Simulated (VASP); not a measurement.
# Ba3Bi2 (R32) in VASP: single point with PBE

Aim: the single point of Ba3Bi2 with PBE.

Program: VASP 6.6.1. These are calculated values, not measurements. Logs are shortened: lines on timing, memory, paths and dates and some standing lists are left out, and cuts for length are marked.

## 1. The cell of the first run

It takes space group R32 (No. 155, trigonal). The conventional cell has a = 8.701 Å, b = 8.701 Å, c = 12.771 Å, α = 90.00°, β = 90.00°, γ = 120.00°. Within 4.6 Å of Ba (site symmetry 2) lie 4 Bi at 3.54 to 3.60 Å and 4 Ba at 4.31 to 4.36 Å. Within 4.6 Å of Bi (site symmetry 3) lie 6 Ba at 3.54 to 3.60 Å.

The cell was generated, and may not be a known phase.

## 2. Single point, PBE

INCAR reads:

```
SYSTEM = Ba3Bi2
PREC     = Accurate       ! precision mode
ENCUT    = 500            ! plane-wave cutoff, eV
EDIFF    = 1E-6           ! SCF threshold, eV
ISMEAR   = 0              ! smearing method
SIGMA    = 0.1            ! smearing width, eV
LREAL    = .FALSE.        ! projectors in reciprocal space
LASPH    = .TRUE.         ! aspherical terms in the spheres
NELM     = 120            ! most SCF steps
ALGO     = Normal         ! electronic algorithm
ISIF     = 2              ! what is computed and relaxed
LWAVE    = .FALSE.        ! write WAVECAR
LCHARG   = .FALSE.        ! write CHGCAR
GGA      = PE             ! functional
NBANDS   = 38             ! bands
GGA_COMPAT= .FALSE.
```

KPOINTS reads:

```
Automatic mesh
0
G
  3 3 3
  0 0 0
```

POSCAR reads:

```
Ba3Bi2
1.0
    4.3504265546      2.5117199424      4.2569573982
   -4.3504265546      2.5117199424      4.2569573982
    0.0000000000     -5.0234398848      4.2569573982
Ba Bi
3 2
Direct
    0.0000000000      0.2894666160      0.7105333840
    0.7105333840      0.0000000000      0.2894666160
    0.2894666160      0.7105333840      0.0000000000
    0.2012180391      0.2012180391      0.2012180391
    0.7987819609      0.7987819609      0.7987819609
```

Potentials or basis: VASP PAW PBE potentials, release 64 (Ba_sv, Bi_d).

Command:

```
cat potpaw_PBE.64/Ba_sv/POTCAR potpaw_PBE.64/Bi_d/POTCAR > POTCAR
mpirun -np 1 vasp_std > vasp.out
```

OUTCAR:

```text
SYSTEM = Ba3Bi2
   PREC = Accurate
   ENCUT = 500
   EDIFF = 1E-6
   ISMEAR = 0
   LREAL = .FALSE.
   LASPH = .TRUE.
   NELM = 120
   ISIF = 2
   GGA = PE

 ion  position               nearest neighbor table
   1  0.000  0.289  0.711-   5 3.54   4 3.54   5 3.60   4 3.60   3 4.31   2 4.31   3 4.36   2 4.36

   2  0.711  0.000  0.289-   4 3.54   5 3.54   5 3.60   4 3.60   3 4.31   1 4.31   3 4.36   1 4.36

   3  0.289  0.711  0.000-   5 3.54   4 3.54   5 3.60   4 3.60   2 4.31   1 4.31   1 4.36   2 4.36

   4  0.201  0.201  0.201-   2 3.54   3 3.54   1 3.54   3 3.60   2 3.60   1 3.60
   5  0.799  0.799  0.799-   1 3.54   3 3.54   2 3.54   3 3.60   1 3.60   2 3.60

  LATTYP: Found a trigonal (rhomboedric) cell.
 ALAT       =     6.5845755039
 COS(alpha) =     0.1269520157

  Lattice vectors:

 A1 = (   4.3504265546,   2.5117199424,   4.2569573982)
 A2 = (  -4.3504265546,   2.5117199424,   4.2569573982)
 A3 = (   0.0000000000,  -5.0234398848,   4.2569573982)

Analysis of symmetry for initial positions (statically):
=====================================================================
 Subroutine PRICEL returns:
 Original cell was already a primitive cell.

 Routine SETGRP: Setting up the symmetry group for a
 trigonal (rhombohedral) supercell.

 Subroutine GETGRP returns: Found  6 space group operations
 (whereof  6 operations were pure point group operations)
 out of a pool of 12 trial point group operations.

The static configuration has the point symmetry D_3 .

Analysis of symmetry for dynamics (positions and initial velocities):
=====================================================================
 Subroutine PRICEL returns:
 Original cell was already a primitive cell.

 Routine SETGRP: Setting up the symmetry group for a
 trigonal (rhombohedral) supercell.

 Subroutine GETGRP returns: Found  6 space group operations
 (whereof  6 operations were pure point group operations)
 out of a pool of 12 trial point group operations.

The dynamic configuration has the point symmetry D_3 .

 Subroutine INISYM returns: Found  6 space group operations
 (whereof  6 operations are pure point group operations),
 and found     1 'primitive' translations

----------------------------------------------------------------------------------------

                                     Primitive cell

  volume of cell :     279.0960

[... 74 lines left out ...]
   NELM   =    120;   NELMIN=  2; NELMDL= -5     # of ELM steps
   EDIFF  = 0.1E-05   stopping-criterion for ELM
   LREAL  =      F    real-space projection
   EDIFFG = 0.1E-04   stopping-criterion for IOM
   NSW    =      0    number of steps for IOM
   IBRION =     -1    ionic relax: 0-MD 1-quasi-New 2-CG
   NFREE  =      0    steps in history (QN), initial steepest desc. (CG)
   ISIF   =      2    stress and relaxation
   ISYM   =      2    0-nonsym 1-usesym 2-fastsym
   POTIM  = 0.5000    time-step for ionic-motion
   TEBEG  =    0.0;   TEEND  =   0.0 temperature during run
   PSTRESS=    0.0 pullay stress
   NELECT =      60.0000    total number of electrons
   NUPDOWN=      -1.0000    fix difference up-down
   EMIN   =  10.00;   EMAX   =-10.00  energy-range for DOS
   EFERMI =   0.00;   METHOD = LEGACY
   ISMEAR =     0;   SIGMA  =   0.10  broadening in eV -4-tet -1-fermi 0-gaus
   EFERMI_NEDOS =   21; number of points for ismear=-14 and -15
   IALGO  =     38    algorithm
   IMIX   =      4    mixing-type and parameters
     AMIX     =   0.40;   BMIX     =  1.00
     AMIX_MAG =   1.60;   BMIX_MAG =  1.00
  volume/ion in A,a.u.               =      55.82       376.69
  Fermi-wavevector in a.u.,A,eV,Ry     =   0.980710  1.853274 13.085983  0.961793
  Thomas-Fermi vector in A             =   2.111661
   LORBIT       =      0    0 simple, 1 ext, 2 COOP (PROOUT), +10 PAW based schemes
   GGA     = PE    functional components
   LHFCALC =     F    Hartree Fock is set to
   AEXX    =    0.0000 exact exchange contribution
   IVDW    =     0    specifies the selected vdW correction
   LEPSILON=     F    determine dielectric tensor
   LRPA    =     F    only Hartree local field effects (RPA)
 non-spin polarized calculation
 Gauss-broadening in eV      SIGMA  =   0.10
  energy-cutoff  :      500.00
  volume of cell :      279.10
 maximum number of plane-waves:      7096
   NGX = 23   NGY = 23   NGZ = 23

 number of electron      59.9999993 magnetization

 Free energy of the ion-electron system (eV)
  ---------------------------------------------------
  ext. energy  EPLUGINS =         0.00000000
  ---------------------------------------------------
  free energy    TOTEN  =       -17.33037535 eV

  energy without entropy =      -17.33019187  energy(sigma->0) =      -17.33028361

 E-fermi :   1.9016     XC(G=0):  -7.3825

 val. band max:        1.7016227045   @ k =   0.3333   0.3333   0.3333
 cond. band min:       2.0803029159   @ k =   0.0000   0.0000   0.0000
 fundamental gap:      0.3786802113
 Fermi energy:         1.9015612559

 k-point     1 :       0.0000    0.0000    0.0000
  band No.  band energies     occupation
      1     -26.4052      2.00000
      2     -26.3734      2.00000
      3     -26.3734      2.00000
      4     -19.2593      2.00000
      5     -19.2593      2.00000
      6     -19.2561      2.00000
[... 235 lines left out ...]
     37       4.6649      0.00000
     38       4.8767      0.00000

------------------------ aborting loop because EDIFF is reached ----------------------------------------

  FORCE on cell =-STRESS in cart. coord.  units (eV):
  Direction    XX          YY          ZZ          XY          YZ          ZX
  --------------------------------------------------------------------------------------
  -------------------------------------------------------------------------------------
  Total        0.2053292      0.2053292      0.3825771      0.0000000      0.0000000      0.0000000
  in kB        1.1787120      1.1787120      2.1962207      0.0000000      0.0000000      0.0000000
  external PRESSURE =       1.5178816 kB  Pullay stress =       0.0000000 kB

 VOLUME and BASIS-vectors are now :
 -----------------------------------------------------------------------------
  energy-cutoff  :      500.00
  volume of cell :      279.10
      direct lattice vectors                 reciprocal lattice vectors
     4.350426555  2.511719942  4.256957398     0.114931259  0.066355593  0.078303188
    -4.350426555  2.511719942  4.256957398    -0.114931259  0.066355593  0.078303188
     0.000000000 -5.023439885  4.256957398     0.000000000 -0.132711186  0.078303188

 POSITION                                       TOTAL-FORCE (eV/Angst)
 -----------------------------------------------------------------------------------
     -1.25930     -2.84226      4.25696        -0.004599      0.007966      0.000000
      3.09112      0.33054      4.25696        -0.004599     -0.007966      0.000000
     -1.83182      2.51172      4.25696         0.009198      0.000000      0.000000
      0.00000      0.00000      2.56973         0.000000     -0.000000      0.019599
      0.00000      0.00000     10.20114         0.000000      0.000000     -0.019599
 -----------------------------------------------------------------------------------
    total drift:                               -0.000000      0.000000     -0.000000

  FREE ENERGIE OF THE ION-ELECTRON SYSTEM (eV)
  ---------------------------------------------------
  free  energy   TOTEN  =       -17.3303753452 eV

  energy  without entropy=      -17.3301918658  energy(sigma->0) =      -17.33028361
```

OSZICAR:

```text
N       E                     dE             d eps       ncg     rms          rms(c)
DAV:   1     0.600427799881E+03    0.60043E+03   -0.26891E+04   480   0.139E+03
DAV:   2     0.484946519867E+02   -0.55193E+03   -0.53727E+03   558   0.356E+02
DAV:   3    -0.157745207235E+02   -0.64269E+02   -0.62634E+02   672   0.136E+02
DAV:   4    -0.185208549220E+02   -0.27463E+01   -0.27403E+01   640   0.282E+01
DAV:   5    -0.186630360046E+02   -0.14218E+00   -0.14215E+00   690   0.567E+00    0.557E+00
DAV:   6    -0.175633742801E+02    0.10997E+01   -0.17847E+00   552   0.351E+00    0.329E+00
DAV:   7    -0.173062640135E+02    0.25711E+00   -0.14963E+00   544   0.393E+00    0.952E-01
DAV:   8    -0.173261594068E+02   -0.19895E-01   -0.23450E-01   550   0.241E+00    0.341E-01
DAV:   9    -0.173263178183E+02   -0.15841E-03   -0.38583E-02   552   0.740E-01    0.232E-01
DAV:  10    -0.173293567878E+02   -0.30390E-02   -0.55885E-03   558   0.365E-01    0.647E-02
DAV:  11    -0.173302541254E+02   -0.89734E-03   -0.16591E-03   592   0.159E-01    0.445E-02
DAV:  12    -0.173303379543E+02   -0.83829E-04   -0.64119E-04   536   0.673E-02    0.155E-02
DAV:  13    -0.173303677330E+02   -0.29779E-04   -0.99931E-05   568   0.384E-02    0.556E-03
DAV:  14    -0.173303737680E+02   -0.60350E-05   -0.14333E-05   484   0.111E-02    0.348E-03
DAV:  15    -0.173303751383E+02   -0.13703E-05   -0.30217E-06   424   0.552E-03    0.171E-03
DAV:  16    -0.173303753452E+02   -0.20692E-06   -0.10661E-06   380   0.478E-03
   1 F= -.17330375E+02 E0= -.17330284E+02  d E =-.183479E-03
```

stdout:

```text
POSCAR found type information on POSCAR BaBi
 POSCAR found :  2 types and       5 ions
 scaLAPACK will be used
 LDA part: xc-table for (Slater+PW92), standard interpolation
 POSCAR, INCAR and KPOINTS ok, starting setup
 FFT: planning ... GRIDC
 FFT: planning ... GRID_SOFT
 FFT: planning ... GRID
 WAVECAR not read
 entering main loop
```

Run time: 45 s. Hardware: 1 thread of Intel Xeon 8481C, shared host; peak memory 0.33 GiB.

What came out:

```yaml
Free_energy: -17.3304 eV
Pressure: 0.2 GPa
Largest_force: 0.020 eV/Å
Band_gap_on_the_k_mesh: 0.38 eV (least direct gap 0.70 eV)
```

Forces in eV/Å, atoms in the order of the input:
```
Ba  -0.005  0.008  0.000
Ba  -0.005 -0.008  0.000
Ba   0.009  0.000  0.000
Bi   0.000  0.000  0.020
Bi   0.000  0.000 -0.020
```

Stress tensor (GPa, compression positive):
```
0.12 0.00 0.00
0.00 0.12 0.00
0.00 0.00 0.22
```

Levels at points of the mesh, in eV from the valence-band top:
| k point | band 28 | band 29 | band 30 | band 31 | band 32 | band 33 |
| --- | --- | --- | --- | --- | --- | --- |
| (0.00, 0.00, 0.00) | -0.32 | -0.32 | -0.32 | 0.38 | 1.29 | 2.19 |

Caveat: spin-orbit coupling is left out, which moves the levels of the heavy elements.
